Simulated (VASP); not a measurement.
# CaSe in VASP: further runs

Runs on CaSe. Level: PBE. Tasks: single point.

Program: VASP 6.6.1. These are calculated values, not measurements. Logs are shortened: lines on timing, memory, paths and dates and some standing lists are left out, and cuts for length are marked.

**1. The cell of the first run**

The structure is cubic, space group F-43m (No. 216). Conventional cell: a = 6.600 Å, b = 6.600 Å, c = 6.600 Å, α = 90.00°, β = 90.00°, γ = 90.00°. Within 3.8 Å of Se (site symmetry -43m) lie 4 Ca at 2.86 Å. Within 3.8 Å of Ca (site symmetry -43m) lie 4 Se at 2.86 Å.

**2. Single point, PBE, non-collinear spin, zero start, spin-orbit coupling**

Contents of INCAR:

```
ALGO = Normal ; EDIFF = 1E-7
ENCUT = 520 ; GGA = PE
GGA_COMPAT = False ; ISIF = 2
ISMEAR = -1 ; LASPH = True
LCHARG = False ; LORBIT = 11
LORBMOM = True ; LREAL = False
LSORBIT = True ; LWAVE = False
MAGMOM = 0 0 0 0 0 0 ; NBANDS = 28
NELM = 150 ; PREC = Accurate
SIGMA = 0.05
```

Contents of KPOINTS:

```
k-points
0
Gamma
  5 5 5
```

Contents of POSCAR:

```
CaSe
1.0
    0.0000000000      3.3000000000      3.3000000000
    3.3000000000      0.0000000000      3.3000000000
    3.3000000000      3.3000000000      0.0000000000
Se Ca
1 1
Direct
    0.2500000000      0.2500000000      0.2500000000
    0.0000000000      0.0000000000      0.0000000000
```

Potentials or basis: VASP PAW PBE potentials, release 64 (Se, Ca_sv).

Command:

```bash
cat potpaw_PBE.64/Se/POTCAR potpaw_PBE.64/Ca_sv/POTCAR > POTCAR
mpirun -np 1 vasp_ncl > vasp.out
```

OUTCAR:

```text
EDIFF = 1E-7
   ENCUT = 520
   GGA = PE
   ISIF = 2
   ISMEAR = -1
   LASPH = True
   LORBIT = 11
   LREAL = False
   LSORBIT = True
   NELM = 150
   PREC = Accurate

 ion  position               nearest neighbor table
   1  0.250  0.250  0.250-   2 2.86   2 2.86   2 2.86   2 2.86
   2  0.000  0.000  0.000-   1 2.86   1 2.86   1 2.86   1 2.86

  LATTYP: Found a face centered cubic cell.
 ALAT       =     6.6000000000

  Lattice vectors:

 A1 = (   0.0000000000,   3.3000000000,   3.3000000000)
 A2 = (   3.3000000000,   0.0000000000,   3.3000000000)
 A3 = (   3.3000000000,   3.3000000000,   0.0000000000)

Analysis of symmetry for initial positions (statically):
=====================================================================
 Subroutine PRICEL returns:
 Original cell was already a primitive cell.

 Routine SETGRP: Setting up the symmetry group for a
 face centered cubic supercell.

 Subroutine GETGRP returns: Found 24 space group operations
 (whereof 24 operations were pure point group operations)
 out of a pool of 48 trial point group operations.

The static configuration has the point symmetry T_d .

Analysis of symmetry for dynamics (positions and initial velocities):
=====================================================================
 Subroutine PRICEL returns:
 Original cell was already a primitive cell.

 Routine SETGRP: Setting up the symmetry group for a
 face centered cubic supercell.

 Subroutine GETGRP returns: Found 24 space group operations
 (whereof 24 operations were pure point group operations)
 out of a pool of 48 trial point group operations.

The dynamic configuration has the point symmetry T_d .

Analysis of structural, dynamic, and magnetic symmetry:
=====================================================================
 Subroutine PRICEL returns:
 Original cell was already a primitive cell.

 Routine SETGRP: Setting up the symmetry group for a
 face centered cubic supercell.

 Subroutine GETGRP returns: Found 24 space group operations
 (whereof 24 operations were pure point group operations)
 out of a pool of 48 trial point group operations.

The overall configuration has the point symmetry T_d .

 Subroutine INISYM returns: Found 24 space group operations
 (whereof 24 operations are pure point group operations),
 and found     1 'primitive' translations

[... 599 lines left out ...]
 -----------------------------------------------------------------------------------
    total drift:                                0.000000      0.000000      0.000000

  FREE ENERGIE OF THE ION-ELECTRON SYSTEM (eV)
  ---------------------------------------------------
  free  energy   TOTEN  =        -8.9907924301 eV

  energy  without entropy=       -8.9907924300  energy(sigma->0) =       -8.99079243

 orbital moment (x)

 # of ion     p       d       tot
 ----------------------------------------
  1        -0.000  -0.000  -0.000
  2        -0.000  -0.000  -0.000
 ----------------------------------------
           -0.000  -0.000  -0.000

 orbital moment (y)

 # of ion     p       d       tot
 ----------------------------------------
  1        -0.000   0.000  -0.000
  2        -0.000  -0.000  -0.000
 ----------------------------------------
           -0.000  -0.000  -0.000

 orbital moment (z)

 # of ion     p       d       tot
 ----------------------------------------
  1         0.000  -0.000  -0.000
  2         0.000   0.000   0.000
 ----------------------------------------
            0.000   0.000   0.000

 Spin-Orbit-Coupling matrix elements

 Ion:    1  E_soc:     -0.0361692
 l=   1
     0.0000000    -0.0060276    -0.0060276
    -0.0060276     0.0000000    -0.0060276
    -0.0060276    -0.0060276     0.0000000
 l=   2
     0.0000000    -0.0000003     0.0000000    -0.0000003    -0.0000002
    -0.0000003     0.0000000    -0.0000002    -0.0000003    -0.0000001
     0.0000000    -0.0000002     0.0000000    -0.0000002     0.0000000
    -0.0000003    -0.0000003    -0.0000002     0.0000000    -0.0000001
    -0.0000002    -0.0000001     0.0000000    -0.0000001     0.0000000
 l=   3
     0.0000000     0.0000000     0.0000000     0.0000000     0.0000000     0.0000000     0.0000000
     0.0000000     0.0000000     0.0000000     0.0000000     0.0000000     0.0000000     0.0000000
     0.0000000     0.0000000     0.0000000     0.0000000     0.0000000     0.0000000     0.0000000
     0.0000000     0.0000000     0.0000000     0.0000000     0.0000000     0.0000000     0.0000000
     0.0000000     0.0000000     0.0000000     0.0000000     0.0000000     0.0000000     0.0000000
     0.0000000     0.0000000     0.0000000     0.0000000     0.0000000     0.0000000     0.0000000
     0.0000000     0.0000000     0.0000000     0.0000000     0.0000000     0.0000000     0.0000000

 Ion:    2  E_soc:     -0.0060694
 l=   1
     0.0000000    -0.0009997    -0.0009997
    -0.0009997     0.0000000    -0.0009997
    -0.0009997    -0.0009997     0.0000000
 l=   2
     0.0000000    -0.0000060     0.0000000    -0.0000060    -0.0000058
    -0.0000060     0.0000000    -0.0000044    -0.0000060    -0.0000015
     0.0000000    -0.0000044     0.0000000    -0.0000044     0.0000000
    -0.0000060    -0.0000060    -0.0000044     0.0000000    -0.0000015
    -0.0000058    -0.0000015     0.0000000    -0.0000015     0.0000000
 l=   3
     0.0000000     0.0000000     0.0000000     0.0000000     0.0000000     0.0000000     0.0000000
     0.0000000     0.0000000     0.0000000     0.0000000     0.0000000     0.0000000     0.0000000
     0.0000000     0.0000000     0.0000000     0.0000000     0.0000000     0.0000000     0.0000000
     0.0000000     0.0000000     0.0000000     0.0000000     0.0000000     0.0000000     0.0000000
     0.0000000     0.0000000     0.0000000     0.0000000     0.0000000     0.0000000     0.0000000
     0.0000000     0.0000000     0.0000000     0.0000000     0.0000000     0.0000000     0.0000000
     0.0000000     0.0000000     0.0000000     0.0000000     0.0000000     0.0000000     0.0000000

 total charge

# of ion       s       p       d       tot
------------------------------------------
    1        1.430   2.483   0.002   3.916
    2        2.042   5.847   0.232   8.121
--------------------------------------------------
tot          3.472   8.330   0.234  12.037

 magnetization (x)

# of ion       s       p       d       tot
------------------------------------------
    1       -0.000   0.000   0.000   0.000
    2       -0.000  -0.000  -0.000  -0.000
--------------------------------------------------
tot         -0.000  -0.000  -0.000  -0.000

 magnetization (y)

# of ion       s       p       d       tot
------------------------------------------
    1        0.000   0.000   0.000   0.000
    2        0.000  -0.000   0.000  -0.000
--------------------------------------------------
tot          0.000   0.000   0.000   0.000

 magnetization (z)

# of ion       s       p       d       tot
------------------------------------------
    1       -0.000   0.000  -0.000   0.000
    2        0.000  -0.000   0.000   0.000
--------------------------------------------------
tot          0.000   0.000   0.000   0.000
```

Run time: 50 s. Hardware: 1 thread of AMD EPYC 9R45 (Zen 5), shared host; peak memory 0.36 GiB.

What came out:

| Item | Value |
| --- | --- |
| Free energy | -8.9908 eV |
| Pressure | -0.1 GPa |
| Net moment | 0.00 μB per cell |
| Valence electrons inside the program's atomic spheres | Se 3.92; Ca 8.12 |

Moments on the atoms (μB; x, y, z):
```
Se  0.00 0.00 0.00
Ca  0.00 0.00 0.00
```

**3. Single point, PBE**

Contents of INCAR:

```
SYSTEM = CaSe
PREC     = Accurate       ! precision mode
ENCUT    = 520            ! plane-wave cutoff, eV
EDIFF    = 1E-6           ! SCF threshold, eV
ISMEAR   = -1             ! smearing method
SIGMA    = 0.05           ! smearing width, eV
LREAL    = .FALSE.        ! projectors in reciprocal space
LASPH    = .TRUE.         ! aspherical terms in the spheres
NELM     = 100            ! most SCF steps
ALGO     = Normal         ! electronic algorithm
ISIF     = 2              ! what is computed and relaxed
LWAVE    = .FALSE.        ! write WAVECAR
LCHARG   = .TRUE.         ! write CHGCAR
GGA      = PE             ! functional
LELF     = .TRUE.         ! ELF
LVHAR    = .TRUE.       
NBANDS   = 15             ! bands
```

Contents of KPOINTS:

```
regular mesh
0
G
  7 7 7
  0 0 0
```

POSCAR is that of step 2.

Potentials or basis: VASP PAW PBE potentials, release 64 (Se, Ca_sv).

Command:

```bash
cat potpaw_PBE.64/Se/POTCAR potpaw_PBE.64/Ca_sv/POTCAR > POTCAR
mpirun -np 1 vasp_std > vasp.out
```

It took 10 s on 1 thread of Intel Xeon 6975P-C (Granite Rapids), shared host; peak memory 0.2 GiB.

Results (log left out):

* Free energy: -8.9699 eV
* Pressure: -0.1 GPa
* Band gap on the k mesh: 3.15 eV, indirect (least direct gap 3.24 eV)

Levels at points of the mesh, in eV from the valence-band top:
```csv
k point,band 4,band 5,band 6,band 7,band 8,band 9,band 10,band 11,band 12,band 13
"(0.00, 0.00, 0.00)",-20.15,-10.31,-0.09,-0.09,-0.09,3.15,5.33,5.33,7.30,7.30
```

**4. Single point, PBE (atoms moved at random)**

Contents of INCAR:

```
SYSTEM = CaSe
PREC = Accurate
ENCUT = 520
EDIFF = 1E-7
ISMEAR = -1
SIGMA = 0.05
LREAL = .FALSE.
LASPH = .TRUE.
NELM = 100
ALGO = Normal
ISIF = 2
LWAVE = .FALSE.
LCHARG = .FALSE.
GGA = PE
NBANDS = 15
```

Contents of KPOINTS:

```
Automatic mesh
0
G
  7 7 7
  0 0 0
```

Contents of POSCAR:

```
CaSe
1.0
    0.0000000000      3.3000000000      3.3000000000
    3.3000000000      0.0000000000      3.3000000000
    3.3000000000      3.3000000000      0.0000000000
Se Ca
1 1
Direct
    0.2494720000      0.2496050000      0.2493780000
    0.0015890000     -0.0022610000      0.0023790000
```

Command:

```bash
cat potpaw_PBE.64/Se/POTCAR potpaw_PBE.64/Ca_sv/POTCAR > POTCAR
mpirun -np 1 vasp_std > vasp.out
```

It took 2.2 min on 1 thread of Intel Xeon Platinum 8488C (Sapphire Rapids), shared host; peak memory 0.34 GiB.

The run converged. Its results:

```
Free energy            : -8.9693 eV
Pressure               : -0.1 GPa
Largest force          : 0.065 eV/Å
Band gap on the k mesh : 3.14 eV, indirect (least direct gap 3.22 eV)
```

Forces on the atoms (eV/Å):
```
Se   0.014  0.064  0.004
Ca  -0.014 -0.064 -0.004
```

Stress tensor (GPa, compression positive):
```
-0.07  0.01  0.19
 0.01 -0.07  0.04
 0.19  0.04 -0.07
```

Levels at points of the mesh, in eV from the valence-band top:
| k point | band 5 | band 6 | band 7 | band 8 | band 9 | band 10 | band 11 | band 12 |
| --- | --- | --- | --- | --- | --- | --- | --- | --- |
| (0.00, 0.00, 0.00) | -10.32 | -0.11 | -0.10 | -0.09 | 3.14 | 5.33 | 5.33 | 7.25 |

Caveat: the cell differs from its parent crystal (atoms moved at random).
